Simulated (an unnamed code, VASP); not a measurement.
## Two plane-wave programs on I

INCAR

```
SYSTEM = I
  PREC = Accurate
  ENCUT = 600
  EDIFF = 1E-6
  ISMEAR = -1
  SIGMA = 0.05
  LREAL = .FALSE.
  LASPH = .TRUE.
  NELM = 100
  ALGO = Normal
  ISIF = 3
  LWAVE = .FALSE.
  LCHARG = .FALSE.
  GGA = PS
  IBRION = 2
  NSW = 60
  EDIFFG = -0.01
```

The input KPOINTS:

```
Automatic mesh
0
G
  7 7 11
  0 0 0
```

The input POSCAR:

```
I
1.0
    2.5383465792     -3.7066249365      0.0000000000
    2.5383465792      3.7066249365      0.0000000000
   -1.6208748370      0.0000000000      2.3810977968
I
1
Direct
    0.5000000000      0.5000000000      0.5000000000
```

The input input.yaml:

```yaml
crystal:
  lattice:
    - [2.5383465792, -3.7066249365, 0.0]
    - [2.5383465792, 3.7066249365, 0.0]
    - [-1.620874837, 0.0, 2.3810977968]
  atoms:
    - { symbol: I, position: [0.5, 0.5, 0.5] }
hamiltonian:
  xc: pbesol
  pseudopotentials: { kind: paw }
kpoints:
  mp_grid: { grid: [7, 7, 11] }
scf:
  occupations: { method: fermi_dirac, width: 0.05 }
output:
  forces: true
  stress: true
  eigenvalues: true
relax:
  f_tol: 0.01
  max_steps: 40
  cell: { stress_tol: 0.05 }
```

Alike in both runs: task relaxation of cell and atoms; functional PBEsol; k mesh 7 × 7 × 11; occupations fermi-dirac, width 0.05 eV; no spin polarisation.

```csv
,VASP,unnamed code
version,VASP 6.6.1,unnamed code
potentials or method,"VASP PAW PBE potentials, release 64 (I)",unnamed-code PAW
plane-wave cutoff (eV),600,420
valence electrons in the cell,7,17
```

The unnamed code gave:

```
gap on the k mesh at the Fermi level, each at its own relaxed structure (eV) : none
relaxed volume (Å³/atom)                                                     : 37.78
relaxed cell length with the largest relative difference (Å)                 : 4.365
```

Task: Estimate VASP's values.

Result: gap on the k mesh at the Fermi level, each at its own relaxed structure (eV): none; relaxed volume (Å³/atom): 37.75; relaxed cell length with the largest relative difference (Å): 4.368.

VASP's potentials were made for PBE, not for PBEsol. A gap of «none» marks a metal or a gap that the smearing closes. VASP's potentials hold 7 valence electrons a cell and the unnamed code's 17, so a difference there can come from the potentials and not from the codes.

Neither program's run includes spin-orbit coupling. Noted on VASP's run: the volume moved by over 15 %. Noted on the unnamed code's run: the volume moved by over 15 %; the plane-wave basis is chosen anew once the cell has moved, so the energies of steps on either side of that aren't comparable.

Run times:

|  | VASP | unnamed code |
| --- | --- | --- |
| wall time | not given | 33 s |
| run on | 1 core | 2 threads |
| processor | Intel Xeon 8259CL | Arm Neoverse V2 |
| launch command | `mpirun -np 1 vasp_std > vasp.out` | `dft run input.yaml --threads 2 --pin off --max-ram 5632MiB --backend cpu --events-out ev --progress --plain --runs-dir out` |

Each run was timed once on a host shared with other jobs, which can slow it. The unnamed code's time covers its whole relaxation, of 14 steps. The unnamed code was a development build.
